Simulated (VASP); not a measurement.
# MoSeS (r.bp) in VASP: single point with PBEsol

Aim: the single point of MoSeS (r.bp) with PBEsol.

Program: VASP 6.6.1. These are calculated values, not measurements. Logs are shortened: lines on timing, memory, paths and dates and some standing lists are left out, and cuts for length are marked.

**1. The cell of the first run**

The cell holds a slab with vacuum, 3 atoms: a = 3.205 Å, b = 3.205 Å, c = 24.520 Å, α = 90.00°, β = 90.00°, γ = 120.00°.

**2. Single point, PBEsol**

INCAR reads:

```
PREC = Accurate
ENCUT = 400
EDIFF = 1E-6
ISMEAR = 0
SIGMA = 0.04
LREAL = False
LASPH = True
NELM = 120
ALGO = Normal
ISIF = 2
LWAVE = False
LCHARG = True
LDIPOL = True
IDIPOL = 3
DIPOL = 0.5 0.5 0.626
GGA = PS
LELF = True
LVHAR = True
LVACPOTAV = True
NBANDS = 20
GGA_COMPAT = False
NELMDL = -8
```

KPOINTS reads:

```
Automatic mesh
0
Gamma
  12 12 1
```

POSCAR reads:

```
MoSeS
1.0
    3.2045816251      0.0000000000      0.0000000000
   -1.6022908126      2.7752490958      0.0000000000
    0.0000000000      0.0000000000     24.5200000000
S Mo Se
1 1 1
Direct
    0.0000000000      0.0000000000      0.5616635081
    0.3333333333      0.6666666667      0.6241591118
    0.0000000000      0.0000000000      0.6935848183
```

Potentials or basis: VASP PAW PBE potentials, release 64 (S, Mo_sv, Se).

The run is started by

```
$ cat potpaw_PBE.64/S/POTCAR potpaw_PBE.64/Mo_sv/POTCAR potpaw_PBE.64/Se/POTCAR > POTCAR
$ mpirun -np 1 vasp_std > vasp.out
```

OUTCAR:

```text
PREC = Accurate
   ENCUT = 400
   EDIFF = 1E-6
   ISMEAR = 0
   LREAL = False
   LASPH = True
   NELM = 120
   ISIF = 2
   GGA = PS
   NELMDL = -8

 ion  position               nearest neighbor table
   1  0.000  0.000  0.562-   2 2.40   2 2.40   2 2.40
   2  0.333  0.667  0.624-   1 2.40   1 2.40   1 2.40   3 2.51   3 2.51   3 2.51
   3  0.000  0.000  0.694-   2 2.51   2 2.51   2 2.51

  LATTYP: Found a hexagonal cell.
 ALAT       =     3.2045816251
 C/A-ratio  =     7.6515448407

  Lattice vectors:

 A1 = (   3.2045816251,   0.0000000000,   0.0000000000)
 A2 = (  -1.6022908126,   2.7752490958,   0.0000000000)
 A3 = (   0.0000000000,   0.0000000000,  24.5200000000)

Analysis of symmetry for initial positions (statically):
=====================================================================
 Subroutine PRICEL returns:
 Original cell was already a primitive cell.

 Routine SETGRP: Setting up the symmetry group for a
 hexagonal supercell.

 Subroutine GETGRP returns: Found  6 space group operations
 (whereof  6 operations were pure point group operations)
 out of a pool of 24 trial point group operations.

The static configuration has the point symmetry C_3v.

Analysis of symmetry for dynamics (positions and initial velocities):
=====================================================================
 Subroutine PRICEL returns:
 Original cell was already a primitive cell.

 Routine SETGRP: Setting up the symmetry group for a
 hexagonal supercell.

 Subroutine GETGRP returns: Found  6 space group operations
 (whereof  6 operations were pure point group operations)
 out of a pool of 24 trial point group operations.

The dynamic configuration has the point symmetry C_3v.

 Subroutine INISYM returns: Found  6 space group operations
 (whereof  6 operations are pure point group operations),
 and found     1 'primitive' translations

----------------------------------------------------------------------------------------

                                     Primitive cell

  volume of cell :     218.0689

  direct lattice vectors                    reciprocal lattice vectors
     3.204581625  0.000000000  0.000000000     0.312053215  0.180164008  0.000000000
    -1.602290813  2.775249096  0.000000000     0.000000000  0.360328016  0.000000000
     0.000000000  0.000000000 24.520000000     0.000000000  0.000000000  0.040783034

  length of vectors
     3.204581625  3.204581625 24.520000000     0.360328016  0.360328016  0.040783034

  position of ions in fractional coordinates (direct lattice)
     0.000000000  0.000000000  0.561663508
     0.333333333  0.666666667  0.624159112
     0.000000000  0.000000000  0.693584818

  ion indices of the primitive-cell ions
   primitive index   ion index
                 1           1
                 2           2
                 3           3

----------------------------------------------------------------------------------------

 KPOINTS: Automatic mesh

Automatic generation of k-mesh.
 Grid dimensions read from file:
 generate k-points for:   12   12    1

 Generating k-lattice:

  Cartesian coordinates                     Fractional coordinates (reciprocal lattice)
     0.026004435  0.015013667  0.000000000     0.083333333  0.000000000  0.000000000
     0.000000000  0.030027335  0.000000000     0.000000000  0.083333333  0.000000000
     0.000000000  0.000000000  0.040783034     0.000000000  0.000000000  1.000000000

  Length of vectors
     0.030027335  0.030027335  0.040783034

  Shift w.r.t. Gamma in fractional coordinates (k-lattice)
     0.000000000  0.000000000  0.000000000

 Subroutine IBZKPT returns following result:
 ===========================================

 Found     19 irreducible k-points:

 Following reciprocal coordinates:
            Coordinates               Weight
  0.000000  0.000000  0.000000      1.000000
  0.083333  0.000000  0.000000      6.000000
  0.166667  0.000000  0.000000      6.000000
  0.250000  0.000000  0.000000      6.000000
  0.333333  0.000000  0.000000      6.000000
  0.416667  0.000000  0.000000      6.000000
[... 11 lines left out ...]
  0.333333  0.250000  0.000000     12.000000
  0.333333  0.333333  0.000000      2.000000
   k-points           NKPTS =     19   k-points in BZ     NKDIM =     19   number of bands    NBANDS=     20
   number of dos      NEDOS =    301   number of ions     NIONS =      3
   total plane-waves  NPLWV =  92160
   dimension x,y,z NGX =    24 NGY =   24 NGZ =  160
   dimension x,y,z NGXF=    48 NGYF=   48 NGZF=  320
   ions per type =               1   1   1
   NGX,Y,Z   is equivalent  to a cutoff of  12.45, 12.45, 10.85 a.u.
   NGXF,Y,Z  is equivalent  to a cutoff of  24.90, 24.90, 21.70 a.u.
 SYSTEM =  unknown system
   PREC   = accura    normal or accurate (medium, high low for compatibility)
   ISTART =      0    job   : 0-new  1-cont  2-samecut
   ICHARG =      2    charge: 1-file 2-atom 10-const
   ISPIN  =      1    spin polarized calculation?
   LNONCOLLINEAR =      F non collinear calculations
   LSORBIT =      F    spin-orbit coupling
   LASPH  =      T    aspherical Exc in radial PAW
   ENCUT  =  400.0 eV  29.40 Ry    5.42 a.u.   5.23  5.23 39.99*2*pi/ulx,y,z
   NELM   =    120;   NELMIN=  2; NELMDL= -8     # of ELM steps
   EDIFF  = 0.1E-05   stopping-criterion for ELM
   LREAL  =      F    real-space projection
   EDIFFG = 0.1E-04   stopping-criterion for IOM
   NSW    =      0    number of steps for IOM
   IBRION =     -1    ionic relax: 0-MD 1-quasi-New 2-CG
   NFREE  =      0    steps in history (QN), initial steepest desc. (CG)
   ISIF   =      2    stress and relaxation
   ISYM   =      2    0-nonsym 1-usesym 2-fastsym
   POTIM  = 0.5000    time-step for ionic-motion
   TEBEG  =    0.0;   TEEND  =   0.0 temperature during run
   PSTRESS=    0.0 pullay stress
   NELECT =      26.0000    total number of electrons
   NUPDOWN=      -1.0000    fix difference up-down
   EMIN   =  10.00;   EMAX   =-10.00  energy-range for DOS
   EFERMI =   0.00;   METHOD = LEGACY
   ISMEAR =     0;   SIGMA  =   0.04  broadening in eV -4-tet -1-fermi 0-gaus
   EFERMI_NEDOS =   21; number of points for ismear=-14 and -15
   IALGO  =     38    algorithm
   IMIX   =      4    mixing-type and parameters
     AMIX     =   0.40;   BMIX     =  1.00
     AMIX_MAG =   1.60;   BMIX_MAG =  1.00
  volume/ion in A,a.u.               =      72.69       490.53
  Fermi-wavevector in a.u.,A,eV,Ry     =   0.805752  1.522650  8.833394  0.649236
  Thomas-Fermi vector in A             =   1.914056
   LORBIT       =      0    0 simple, 1 ext, 2 COOP (PROOUT), +10 PAW based schemes
   GGA     = PS    functional components
   LHFCALC =     F    Hartree Fock is set to
   AEXX    =    0.0000 exact exchange contribution
   IVDW    =     0    specifies the selected vdW correction
   LEPSILON=     F    determine dielectric tensor
   LRPA    =     F    only Hartree local field effects (RPA)
 non-spin polarized calculation
 Gauss-broadening in eV      SIGMA  =   0.04
  energy-cutoff  :      400.00
  volume of cell :      218.07
 maximum number of plane-waves:      4004
 NGX is ok and might be reduce to    24
   NGX = 11   NGY = 11   NGZ = 79

 dipolmoment           0.000000      0.000000      0.000017 electrons x Angstroem

 number of electron      25.9999998 magnetization

 dipolmoment           0.000000      0.000000     -0.034569 electrons x Angstroem

 Free energy of the ion-electron system (eV)
  ---------------------------------------------------
  ext. energy  EPLUGINS =         0.00000000
  ---------------------------------------------------
  free energy    TOTEN  =       -22.47965902 eV

  energy without entropy =      -22.47965902  energy(sigma->0) =      -22.47965902

 E-fermi :  -2.1563     XC(G=0):  -3.2445

 val. band max:       -2.5327443141   @ k =   0.3333   0.3333   0.0000
 cond. band min:      -0.8241581927   @ k =   0.3333   0.3333   0.0000
 fundamental gap:      1.7085861214
 Fermi energy:        -2.1562568666

 k-point     1 :       0.0000    0.0000    0.0000
  band No.  band energies     occupation
      1     -63.2020      2.00000
      2     -37.4173      2.00000
      3     -37.1757      2.00000
      4     -37.1757      2.00000
      5     -16.8868      2.00000
      6     -15.5313      2.00000
[... 12 lines left out ...]
     19       3.1056      0.00000
     20       3.1362      0.00000

 k-point     2 :       0.0833    0.0000    0.0000
  band No.  band energies     occupation
      1     -63.1996      2.00000
      2     -37.4126      2.00000
      3     -37.2000      2.00000
      4     -37.1812      2.00000
      5     -16.7828      2.00000
      6     -15.4795      2.00000
[... 12 lines left out ...]
     19       3.2718      0.00000
     20       3.2935      0.00000

 k-point     3 :       0.1667    0.0000    0.0000
  band No.  band energies     occupation
      1     -63.1933      2.00000
      2     -37.3993      2.00000
      3     -37.2656      2.00000
      4     -37.1963      2.00000
      5     -16.4854      2.00000
      6     -15.3318      2.00000
[... 12 lines left out ...]
     19       3.6705      0.00000
     20       3.7113      0.00000

 k-point     4 :       0.2500    0.0000    0.0000
  band No.  band energies     occupation
      1     -63.1846      2.00000
      2     -37.3810      2.00000
      3     -37.3540      2.00000
      4     -37.2168      2.00000
      5     -16.0394      2.00000
      6     -15.1135      2.00000
[... 12 lines left out ...]
     19       4.2681      0.00000
     20       4.3514      0.00000

 k-point     5 :       0.3333    0.0000    0.0000
  band No.  band energies     occupation
      1     -63.1758      2.00000
      2     -37.4414      2.00000
      3     -37.3627      2.00000
      4     -37.2372      2.00000
      5     -15.5299      2.00000
      6     -14.8699      2.00000
[... 12 lines left out ...]
     19       4.8857      0.00000
     20       5.0810      0.00000

 k-point     6 :       0.4167    0.0000    0.0000
  band No.  band energies     occupation
      1     -63.1694      2.00000
      2     -37.5045      2.00000
      3     -37.3494      2.00000
      4     -37.2521      2.00000
      5     -15.0997      2.00000
      6     -14.6666      2.00000
[... 12 lines left out ...]
     19       4.9449      0.00000
     20       5.1389      0.00000

 k-point     7 :       0.5000    0.0000    0.0000
  band No.  band energies     occupation
      1     -63.1671      2.00000
      2     -37.5275      2.00000
      3     -37.3444      2.00000
      4     -37.2575      2.00000
      5     -14.9277      2.00000
      6     -14.5823      2.00000
[... 12 lines left out ...]
     19       5.1443      0.00000
     20       5.3879      0.00000
[... 162 lines left out ...]
 k-point    15 :       0.3333    0.1667    0.0000
  band No.  band energies     occupation
      1     -63.1671      2.00000
      2     -37.4835      2.00000
      3     -37.3444      2.00000
      4     -37.3028      2.00000
      5     -14.9518      2.00000
      6     -14.5761      2.00000
[... 12 lines left out ...]
     19       5.5898      0.00000
     20       6.1332      0.00000

 k-point    16 :       0.4167    0.1667    0.0000
  band No.  band energies     occupation
      1     -63.1650      2.00000
      2     -37.4987      2.00000
      3     -37.3402      2.00000
      4     -37.3123      2.00000
      5     -14.8023      2.00000
      6     -14.4968      2.00000
[... 12 lines left out ...]
     19       6.1079      0.00000
     20       6.5909      0.00000

 k-point    17 :       0.2500    0.2500    0.0000
  band No.  band energies     occupation
      1     -63.1671      2.00000
      2     -37.4628      2.00000
      3     -37.3444      2.00000
      4     -37.3240      2.00000
      5     -14.9598      2.00000
      6     -14.5738      2.00000
[... 12 lines left out ...]
     19       5.5476      0.00000
     20       5.9469      0.00000

 k-point    18 :       0.3333    0.2500    0.0000
  band No.  band energies     occupation
      1     -63.1639      2.00000
      2     -37.4671      2.00000
      3     -37.3591      2.00000
      4     -37.3377      2.00000
      5     -14.7294      2.00000
      6     -14.4452      2.00000
[... 12 lines left out ...]
     19       5.3960      0.00000
     20       6.5239      0.00000

 k-point    19 :       0.3333    0.3333    0.0000
  band No.  band energies     occupation
      1     -63.1627      2.00000
      2     -37.4407      2.00000
      3     -37.4001      2.00000
      4     -37.3353      2.00000
      5     -14.6477      2.00000
      6     -14.3926      2.00000
[... 12 lines left out ...]
     19       4.6260      0.00000
     20       6.9017      0.00000

------------------------ aborting loop because EDIFF is reached ----------------------------------------

  FORCE on cell =-STRESS in cart. coord.  units (eV):
  Direction    XX          YY          ZZ          XY          YZ          ZX
  --------------------------------------------------------------------------------------
  -------------------------------------------------------------------------------------
  Total       -0.2189138     -0.2189138     -0.4203566      0.0000000      0.0000000     -0.0000000
  in kB       -1.6083849     -1.6083849     -3.0884084      0.0000000      0.0000000     -0.0000000
  external PRESSURE =      -2.1017261 kB  Pullay stress =       0.0000000 kB

 VOLUME and BASIS-vectors are now :
 -----------------------------------------------------------------------------
  energy-cutoff  :      400.00
  volume of cell :      218.07
      direct lattice vectors                 reciprocal lattice vectors
     3.204581625  0.000000000  0.000000000     0.312053215  0.180164008  0.000000000
    -1.602290813  2.775249096  0.000000000     0.000000000  0.360328016  0.000000000
     0.000000000  0.000000000 24.520000000     0.000000000  0.000000000  0.040783034

 POSITION                                       TOTAL-FORCE (eV/Angst)
 -----------------------------------------------------------------------------------
      0.00000      0.00000     13.77199        -0.000000      0.000000      0.142868
     -0.00000      1.85017     15.30438         0.000000      0.000000     -0.090916
      0.00000      0.00000     17.00670        -0.000000     -0.000000     -0.051952
 -----------------------------------------------------------------------------------
    total drift:                                0.000000     -0.000000      0.000923

  FREE ENERGIE OF THE ION-ELECTRON SYSTEM (eV)
  ---------------------------------------------------
  free  energy   TOTEN  =       -22.4796590239 eV

  energy  without entropy=      -22.4796590239  energy(sigma->0) =      -22.47965902

 vacuum level on the upper side and lower side of the slab         2.773         3.477
```

Run time: 68 s. Hardware: 1 thread of Intel Xeon 6975P-C (Granite Rapids), shared host; peak memory 0.28 GiB.

Results:

* Free energy: -22.4797 eV
* Largest force: 0.143 eV/Å
* Band gap on the k mesh: 1.71 eV, direct

Forces in eV/Å, atoms in the order of the input:
```
S    0.000  0.000  0.143
Mo   0.000  0.000 -0.091
Se   0.000  0.000 -0.052
```

Caveat: the PAW data sets were made with another functional, which shifts forces and pressure a little.
